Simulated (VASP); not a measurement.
Here is a VASP 6.6.1 calculation.

INCAR

```
SYSTEM = CoOs2
PREC = Accurate
ENCUT = 520
EDIFF = 1E-6
ISMEAR = 0
SIGMA = 0.1
LREAL = .FALSE.
LASPH = .TRUE.
NELM = 60
ALGO = Fast
ISIF = 2
LWAVE = .FALSE.
LCHARG = .FALSE.
GGA = PE
NBANDS = 20
```

KPOINTS

```
regular mesh
0
G
  12 12 18
  0 0 0
```

Contents of POSCAR:

```
CoOs2
1.0
    4.2481907110      0.0000000000      0.0000000000
   -2.1240953555      3.6790410759      0.0000000000
    0.0000000000      0.0000000000      2.6542708765
Co Os
1 2
Direct
    0.0000000000      0.0000000000      0.0000000000
    0.3333333333      0.6666666667      0.5000000000
    0.6666666667      0.3333333333      0.5000000000
```

Potentials or basis: VASP PAW PBE potentials, release 64 (Co, Os).

Run with:

```sh
$ cat potpaw_PBE.64/Co/POTCAR potpaw_PBE.64/Os/POTCAR > POTCAR
$ mpirun -np 1 vasp_std > vasp.out
```

Question: What does it give for the band gap on the k mesh?

Answer: Zero (an odd number of electrons rules out a gap without spin polarisation).

Question: Predict the pressure.

Answer: -0.5 GPa.

Stress tensor (GPa, compression positive):
```
-0.65  0.00  0.00
 0.00 -0.65  0.00
 0.00  0.00 -0.20
```

Caveat: spin-orbit coupling is left out, which moves the levels of the heavy elements; the run has no spin polarisation. Spin polarisation is off, so any magnetic state and its effect on volume and gap are missing.

Cost: the PBE single point behind this (3 atoms in its input) needed 2.5 min of wall time on one MPI rank of AMD EPYC 7R13 (Zen 3). The host was shared with other jobs, which can slow a run.
